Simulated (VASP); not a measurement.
# Ac2O (P-3m1) in VASP: notebook

The runs below take Ac2O through single point, relaxation of shape and atoms at fixed volume, with PBEsol.

Everything below comes from runs of VASP 6.6.1. Logs are shortened: lines on timing, memory, paths and dates and some standing lists are left out, and cuts for length are marked.

## 1. The cell of the first run

Symmetry: P-3m1, No. 164, trigonal system. Conventional cell: a = 3.905 Å, b = 3.905 Å, c = 6.438 Å, α = 90.00°, β = 90.00°, γ = 120.00°. Ac (site symmetry 3m) has 3 O at 2.68 Å within 3.5 Å. O (site symmetry -3m) has 6 Ac at 2.68 Å within 3.5 Å.

## 2. Single point, PBEsol

INCAR

```
  PREC = Accurate
  ENCUT = 520
  EDIFF = 1E-6
  ISMEAR = 0
  SIGMA = 0.05
  LREAL = False
  LASPH = True
  NELM = 100
  ALGO = Normal
  ISIF = 2
  LWAVE = False
  LCHARG = False
  GGA = PS
  NBANDS = 21
```

KPOINTS

```
regular mesh
0
Gamma
  10 10 6
```

POSCAR

```
Ac2O
1.0
    3.9050886594      0.0000000000      0.0000000000
   -1.9525443297      3.3819059831      0.0000000000
    0.0000000000      0.0000000000      6.4378552716
Ac O
2 1
Direct
    0.3333333333      0.6666666667      0.2247858524
    0.6666666667      0.3333333333      0.7752141476
    0.0000000000      0.0000000000      0.0000000000
```

Potentials or basis: VASP PAW PBE potentials, release 64 (Ac, O).

Run with:

```
$ cat potpaw_PBE.64/Ac/POTCAR potpaw_PBE.64/O/POTCAR > POTCAR
$ mpirun -np 1 vasp_std > vasp.out
```

OUTCAR:

```text
PREC = Accurate
   ENCUT = 520
   EDIFF = 1E-6
   ISMEAR = 0
   LREAL = False
   LASPH = True
   NELM = 100
   ISIF = 2
   GGA = PS

 ion  position               nearest neighbor table
   1  0.333  0.667  0.225-   3 2.68   3 2.68   3 2.68   2 3.67   2 3.67   2 3.67
   2  0.667  0.333  0.775-   3 2.68   3 2.68   3 2.68   1 3.67   1 3.67   1 3.67
   3  0.000  0.000  0.000-   1 2.68   2 2.68   2 2.68   1 2.68   2 2.68   1 2.68

  LATTYP: Found a hexagonal cell.
 ALAT       =     3.9050886594
 C/A-ratio  =     1.6485810779

  Lattice vectors:

 A1 = (   3.9050886594,   0.0000000000,   0.0000000000)
 A2 = (  -1.9525443297,   3.3819059831,   0.0000000000)
 A3 = (   0.0000000000,   0.0000000000,   6.4378552716)

Analysis of symmetry for initial positions (statically):
=====================================================================
 Subroutine PRICEL returns:
 Original cell was already a primitive cell.

 Routine SETGRP: Setting up the symmetry group for a
 hexagonal supercell.

 Subroutine GETGRP returns: Found 12 space group operations
 (whereof 12 operations were pure point group operations)
 out of a pool of 24 trial point group operations.

The static configuration has the point symmetry D_3d.

Analysis of symmetry for dynamics (positions and initial velocities):
=====================================================================
 Subroutine PRICEL returns:
 Original cell was already a primitive cell.

 Routine SETGRP: Setting up the symmetry group for a
 hexagonal supercell.

 Subroutine GETGRP returns: Found 12 space group operations
 (whereof 12 operations were pure point group operations)
 out of a pool of 24 trial point group operations.

The dynamic configuration has the point symmetry D_3d.

 Subroutine INISYM returns: Found 12 space group operations
 (whereof 12 operations are pure point group operations),
 and found     1 'primitive' translations

----------------------------------------------------------------------------------------

                                     Primitive cell

  volume of cell :      85.0225

  direct lattice vectors                    reciprocal lattice vectors
     3.905088659  0.000000000  0.000000000     0.256076132  0.147845624  0.000000000
    -1.952544330  3.381905983  0.000000000     0.000000000  0.295691248  0.000000000
     0.000000000  0.000000000  6.437855272     0.000000000  0.000000000  0.155331233

  length of vectors
     3.905088659  3.905088659  6.437855272     0.295691248  0.295691248  0.155331233

  position of ions in fractional coordinates (direct lattice)
     0.333333333  0.666666667  0.224785852
     0.666666667  0.333333333  0.775214148
     0.000000000  0.000000000  0.000000000

  ion indices of the primitive-cell ions
   primitive index   ion index
                 1           1
                 2           2
                 3           3

----------------------------------------------------------------------------------------

 KPOINTS: regular mesh

Automatic generation of k-mesh.
 Grid dimensions read from file:
 generate k-points for:   10   10    6

 Generating k-lattice:

  Cartesian coordinates                     Fractional coordinates (reciprocal lattice)
     0.025607613  0.014784562  0.000000000     0.100000000 -0.000000000  0.000000000
     0.000000000  0.029569125  0.000000000     0.000000000  0.100000000  0.000000000
     0.000000000  0.000000000  0.025888539     0.000000000  0.000000000  0.166666667

  Length of vectors
     0.029569125  0.029569125  0.025888539

  Shift w.r.t. Gamma in fractional coordinates (k-lattice)
     0.000000000  0.000000000  0.000000000

 Subroutine IBZKPT returns following result:
 ===========================================

 Found     72 irreducible k-points:

 Following reciprocal coordinates:
            Coordinates               Weight
  0.000000  0.000000  0.000000      1.000000
  0.100000 -0.000000  0.000000      6.000000
  0.200000 -0.000000  0.000000      6.000000
  0.300000  0.000000  0.000000      6.000000
  0.400000  0.000000  0.000000      6.000000
  0.500000 -0.000000  0.000000      3.000000
[... 16 lines left out ...]
  0.000000  0.400000  0.166667      6.000000
  0.500000 -0.000000  0.166667      6.000000
 [... further k-points ...]
   k-points           NKPTS =     72   k-points in BZ     NKDIM =     72   number of bands    NBANDS=     21
   number of dos      NEDOS =    301   number of ions     NIONS =      3
   total plane-waves  NPLWV =  43200
   dimension x,y,z NGX =    30 NGY =   30 NGZ =   48
   dimension x,y,z NGXF=    60 NGYF=   60 NGZF=   96
   ions per type =               2   1
   NGX,Y,Z   is equivalent  to a cutoff of  12.77, 12.77, 12.40 a.u.
   NGXF,Y,Z  is equivalent  to a cutoff of  25.54, 25.54, 24.79 a.u.
 SYSTEM =  unknown system
   PREC   = accura    normal or accurate (medium, high low for compatibility)
   ISTART =      0    job   : 0-new  1-cont  2-samecut
   ICHARG =      2    charge: 1-file 2-atom 10-const
   ISPIN  =      1    spin polarized calculation?
   LNONCOLLINEAR =      F non collinear calculations
   LSORBIT =      F    spin-orbit coupling
   LASPH  =      T    aspherical Exc in radial PAW
   ENCUT  =  520.0 eV  38.22 Ry    6.18 a.u.   7.26  7.26 11.97*2*pi/ulx,y,z
   NELM   =    100;   NELMIN=  2; NELMDL= -5     # of ELM steps
   EDIFF  = 0.1E-05   stopping-criterion for ELM
   LREAL  =      F    real-space projection
   EDIFFG = 0.1E-04   stopping-criterion for IOM
   NSW    =      0    number of steps for IOM
   IBRION =     -1    ionic relax: 0-MD 1-quasi-New 2-CG
   NFREE  =      0    steps in history (QN), initial steepest desc. (CG)
   ISIF   =      2    stress and relaxation
   ISYM   =      2    0-nonsym 1-usesym 2-fastsym
   POTIM  = 0.5000    time-step for ionic-motion
   TEBEG  =    0.0;   TEEND  =   0.0 temperature during run
   PSTRESS=    0.0 pullay stress
   NELECT =      28.0000    total number of electrons
   NUPDOWN=      -1.0000    fix difference up-down
   EMIN   =  10.00;   EMAX   =-10.00  energy-range for DOS
   EFERMI =   0.00;   METHOD = LEGACY
   ISMEAR =     0;   SIGMA  =   0.05  broadening in eV -4-tet -1-fermi 0-gaus
   EFERMI_NEDOS =   21; number of points for ismear=-14 and -15
   IALGO  =     38    algorithm
   IMIX   =      4    mixing-type and parameters
     AMIX     =   0.40;   BMIX     =  1.00
     AMIX_MAG =   1.60;   BMIX_MAG =  1.00
  volume/ion in A,a.u.               =      28.34       191.25
  Fermi-wavevector in a.u.,A,eV,Ry     =   1.130532  2.136396 17.389650  1.278103
  Thomas-Fermi vector in A             =   2.267229
   LORBIT       =      0    0 simple, 1 ext, 2 COOP (PROOUT), +10 PAW based schemes
   GGA     = PS    functional components
   LHFCALC =     F    Hartree Fock is set to
   AEXX    =    0.0000 exact exchange contribution
   IVDW    =     0    specifies the selected vdW correction
   LEPSILON=     F    determine dielectric tensor
   LRPA    =     F    only Hartree local field effects (RPA)
 non-spin polarized calculation
 Gauss-broadening in eV      SIGMA  =   0.05
  energy-cutoff  :      520.00
  volume of cell :       85.02
 maximum number of plane-waves:      2316
 NGX is ok and might be reduce to    30
   NGX = 15   NGY = 15   NGZ = 23

 number of electron      27.9999986 magnetization

 Free energy of the ion-electron system (eV)
  ---------------------------------------------------
  ext. energy  EPLUGINS =         0.00000000
  ---------------------------------------------------
  free energy    TOTEN  =       -19.04237495 eV

  energy without entropy =      -19.03752319  energy(sigma->0) =      -19.03994907

 E-fermi :   7.0238     XC(G=0): -10.2114

 val. band max:        7.0121633138   @ k =   0.2000   0.2000   0.3333
 cond. band min:       7.0337834870   @ k =   0.3000   0.3000   0.0000
 fundamental gap:      0.0216201732
 Fermi energy:         7.0238389385

 k-point     1 :       0.0000    0.0000    0.0000
  band No.  band energies     occupation
      1     -28.3357      2.00000
      2     -28.1652      2.00000
      3     -12.2134      2.00000
      4      -8.0682      2.00000
      5      -7.5880      2.00000
      6      -7.5880      2.00000
[... 13 lines left out ...]
     20       9.9903      0.00000
     21       9.9928      0.00000

 k-point     2 :       0.1000   -0.0000    0.0000
  band No.  band energies     occupation
      1     -28.3234      2.00000
      2     -28.1605      2.00000
      3     -12.2175      2.00000
      4      -8.1819      2.00000
      5      -7.7385      2.00000
      6      -7.6526      2.00000
[... 13 lines left out ...]
     20      10.0134      0.00000
     21      10.3732      0.00000

 k-point     3 :       0.2000   -0.0000    0.0000
  band No.  band energies     occupation
      1     -28.2904      2.00000
      2     -28.1490      2.00000
      3     -12.2369      2.00000
      4      -8.4190      2.00000
      5      -7.9947      2.00000
      6      -7.7925      2.00000
[... 13 lines left out ...]
     20      10.3085      0.00000
     21      10.7790      0.00000

 k-point     4 :       0.3000    0.0000    0.0000
  band No.  band energies     occupation
      1     -28.2463      2.00000
      2     -28.1374      2.00000
      3     -12.2794      2.00000
      4      -8.6435      2.00000
      5      -8.1922      2.00000
      6      -7.9399      2.00000
[... 13 lines left out ...]
     20      10.5807      0.00000
     21      10.7276      0.00000

 k-point     5 :       0.4000    0.0000    0.0000
  band No.  band energies     occupation
      1     -28.2056      2.00000
      2     -28.1328      2.00000
      3     -12.3296      2.00000
      4      -8.8000      2.00000
      5      -8.2407      2.00000
      6      -8.0480      2.00000
[... 13 lines left out ...]
     20      11.0800      0.00000
     21      11.0909      0.00000
[... 382 lines left out ...]
     20      10.6310      0.00000
     21      10.7770      0.00000

 k-point    22 :       0.4000    0.0000    0.1667
  band No.  band energies     occupation
      1     -28.2032      2.00000
      2     -28.1353      2.00000
      3     -12.3274      2.00000
      4      -8.8932      2.00000
      5      -8.1815      2.00000
      6      -8.0342      2.00000
[... 13 lines left out ...]
     20      10.9246      0.00000
     21      11.1693      0.00000

 k-point    23 :       0.0000    0.4000    0.1667
  band No.  band energies     occupation
      1     -28.2033      2.00000
      2     -28.1351      2.00000
      3     -12.3350      2.00000
      4      -8.7781      2.00000
      5      -8.2030      2.00000
      6      -8.0311      2.00000
[... 13 lines left out ...]
     20      11.1102      0.00000
     21      11.1775      0.00000

 k-point    24 :       0.5000   -0.0000    0.1667
  band No.  band energies     occupation
      1     -28.1851      2.00000
      2     -28.1359      2.00000
      3     -12.3542      2.00000
      4      -8.9072      2.00000
      5      -8.1670      2.00000
      6      -8.0715      2.00000
[... 13 lines left out ...]
     20      11.0934      0.00000
     21      11.3213      0.00000

 [... further k-points ...]

------------------------ aborting loop because EDIFF is reached ----------------------------------------

  FORCE on cell =-STRESS in cart. coord.  units (eV):
  Direction    XX          YY          ZZ          XY          YZ          ZX
  --------------------------------------------------------------------------------------
  -------------------------------------------------------------------------------------
  Total       -0.1650537     -0.1650537     -0.1160972      0.0000000      0.0000000      0.0000000
  in kB       -3.1103003     -3.1103003     -2.1877554      0.0000000      0.0000000      0.0000000
  external PRESSURE =      -2.8027854 kB  Pullay stress =       0.0000000 kB

 VOLUME and BASIS-vectors are now :
 -----------------------------------------------------------------------------
  energy-cutoff  :      520.00
  volume of cell :       85.02
      direct lattice vectors                 reciprocal lattice vectors
     3.905088659  0.000000000  0.000000000     0.256076132  0.147845624  0.000000000
    -1.952544330  3.381905983  0.000000000     0.000000000  0.295691248  0.000000000
     0.000000000  0.000000000  6.437855272     0.000000000  0.000000000  0.155331233

 POSITION                                       TOTAL-FORCE (eV/Angst)
 -----------------------------------------------------------------------------------
     -0.00000      2.25460      1.44714         0.000000      0.000000      0.005608
      1.95254      1.12730      4.99072        -0.000000     -0.000000     -0.005608
      0.00000      0.00000      0.00000         0.000000      0.000000      0.000000
 -----------------------------------------------------------------------------------
    total drift:                                0.000000     -0.000000      0.000000

  FREE ENERGIE OF THE ION-ELECTRON SYSTEM (eV)
  ---------------------------------------------------
  free  energy   TOTEN  =       -19.0423749497 eV

  energy  without entropy=      -19.0375231884  energy(sigma->0) =      -19.03994907
```

It took 2.2 min on 1 thread of Intel Xeon 6975P-C (Granite Rapids), shared host; peak memory 0.29 GiB.

Results:

```
Free energy            : -19.0424 eV
Pressure               : -0.3 GPa
Largest force          : 0.006 eV/Å
Band gap on the k mesh : zero (bands 14 and 15 overlap by 0.88 eV)
```

Forces in eV/Å, atoms in the order of the input:
```
Ac   0.000  0.000  0.006
Ac   0.000  0.000 -0.006
O    0.000  0.000  0.000
```

Caveat: the PAW data sets were made with another functional, which shifts forces and pressure a little; spin-orbit coupling is left out, which moves the levels of the heavy elements.

(Continued in part 2 of 2.)

The gap in the log of VASP goes by the Fermi energy; the results here count the filled bands.